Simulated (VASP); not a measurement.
A run of VASP 6.6.1 is set up as follows.

The input INCAR:

```
SYSTEM = Ni
PREC     = Accurate       ! precision mode
ENCUT    = 520            ! plane-wave cutoff, eV
EDIFF    = 1E-8           ! SCF threshold, eV
ISMEAR   = -1             ! smearing method
SIGMA    = 0.05           ! smearing width, eV
LREAL    = .FALSE.        ! projectors in reciprocal space
LASPH    = .TRUE.         ! aspherical terms in the spheres
NELM     = 200            ! most SCF steps
ALGO     = Normal         ! electronic algorithm
ISIF     = 2              ! what is computed and relaxed
LWAVE    = .FALSE.        ! write WAVECAR
LCHARG   = .FALSE.        ! write CHGCAR
ISPIN    = 2              ! spin polarisation
MAGMOM   = 1.5            ! initial moments
LORBIT   = 11             ! projections on sites
LMAXMIX  = 4              ! l up to which the mixer works
GGA      = CA             ! functional
LEFG     = .TRUE.       
NBANDS   = 15             ! bands
GGA_COMPAT= .FALSE.
```

Contents of KPOINTS:

```
Automatic mesh
0
G
  20 20 20
  0 0 0
```

The input POSCAR:

```
Ni
1.0
    0.0000000000      1.7679500000      1.7325910000
    1.7679500000      0.0000000000      1.7325910000
    1.7679500000      1.7679500000      0.0000000000
Ni
1
Direct
    0.0000000000      0.0000000000      0.0000000000
```

Potentials or basis: VASP PAW LDA potentials, release 64 (Ni).

The run is started by

```bash
$ cat potpaw_LDA.64/Ni/POTCAR > POTCAR
$ mpirun -np 1 vasp_std > vasp.out
```

(1) Predict the pressure.

(2) Predict the site moments.

(3) Estimate the net moment.

Results:

(1) -16.0 GPa.

(2) Ni +0.61 μB.

(3) 0.61 μB per cell.

Caveat: the cell differs from its parent crystal (zz strain of -2 %); the cell stands under tension; without QUAD_EFG the Cq values of the log hold for a quadrupole moment of 1 mb, not for the nuclei.

The VASP run behind this needed 5 min of wall time on one MPI rank of virtual AMD Turin. The host was shared with other jobs, which can slow a run.
